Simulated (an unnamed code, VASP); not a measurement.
TiS2 in VASP and in the unnamed code

File INCAR:

```
PREC = Accurate
ENCUT = 400
EDIFF = 1E-8
ISMEAR = -1
SIGMA = 0.05
LREAL = F
LASPH = T
NELM = 120
ALGO = Normal
ISIF = 2
LWAVE = F
LCHARG = F
GGA = PE
LEFG = T
NBANDS = 19
GGA_COMPAT = F
```

File KPOINTS:

```
Automatic mesh
0
Gamma
  14 14 7
```

File POSCAR:

```
TiS2
1.0
    3.4569004660      0.0000000000      0.0000000000
   -1.7284502330      2.9937636219      0.0000000000
    0.0000000000      0.0000000000      5.7699428048
Ti S
1 2
Direct
    0.0000000000      0.0000000000      0.0000000000
    0.3333333333      0.6666666667      0.2500000000
    0.6666666667      0.3333333333      0.7500000000
```

Input for the unnamed code:

```yaml
crystal:
  lattice:
    - [3.456900466, 0.0, 0.0]
    - [-1.728450233, 2.9937636219, 0.0]
    - [0.0, 0.0, 5.7699428048]
  atoms:
    - { symbol: Ti, position: [0.0, 0.0, 0.0] }
    - { symbol: S, position: [0.3333333333, 0.6666666667, 0.25] }
    - { symbol: S, position: [0.6666666667, 0.3333333333, 0.75] }
kpoints:
  mp_grid: { grid: [14, 14, 7] }
scf:
  occupations: { method: fermi_dirac, width: 0.05 }
hamiltonian:
  xc: pbe
  pseudopotentials: { kind: all_electron, datasets: crystal }
output:
  forces: true
  stress: true
  eigenvalues: true
  efg: { contact_densities: true }
```

Change from the starting cell: volume scaled by 1.04, crystal datasets.

Alike in both runs: task electric field gradients; functional PBE; k mesh 14 × 14 × 7; occupations fermi-dirac, width 0.05 eV; no spin polarisation.

```csv
,VASP,unnamed code
version,VASP 6.6.1,unnamed code
potentials or method,"VASP PAW PBE potentials, release 64 (Ti_sv, S), cutoff 400 eV","all-electron PAW with datasets made for the crystal, scalar-relativistic"
```

```csv
,VASP,unnamed code,unnamed code less VASP
pressure (GPa),-3.3,-3.1,+0.17
"traceless stress, the component that is largest in VASP (GPa)",0.69,0.65,-0.041
rms of the force components (eV/Å),0.251,0.257,+0.0063
size of Vzz on the site where it differs most (V/Å²),17.7,18.1,+0.45
```

Atom by atom the forces differ by 0.006 eV/Å (rms over components). The unnamed code ran all-electron here, and VASP with PAW potentials.

Cost of the runs:

|  | VASP | unnamed code |
| --- | --- | --- |
| wall time | not given | 26 s |
| run on | 1 core | 1 thread |
| processor | Intel Xeon 8259CL | Arm Neoverse V2 |
| launch command | `mpirun -np 1 vasp_std > vasp.out` | `dft run input.yaml --threads 1 --pin off --max-ram 6144MiB --backend cpu --events-out ev --progress --plain --runs-dir out` |

Each time is that of a single run on a shared host, so it is rough. A time includes anything else that the run computed. The unnamed code was a development build. These times show the scale of the cost.
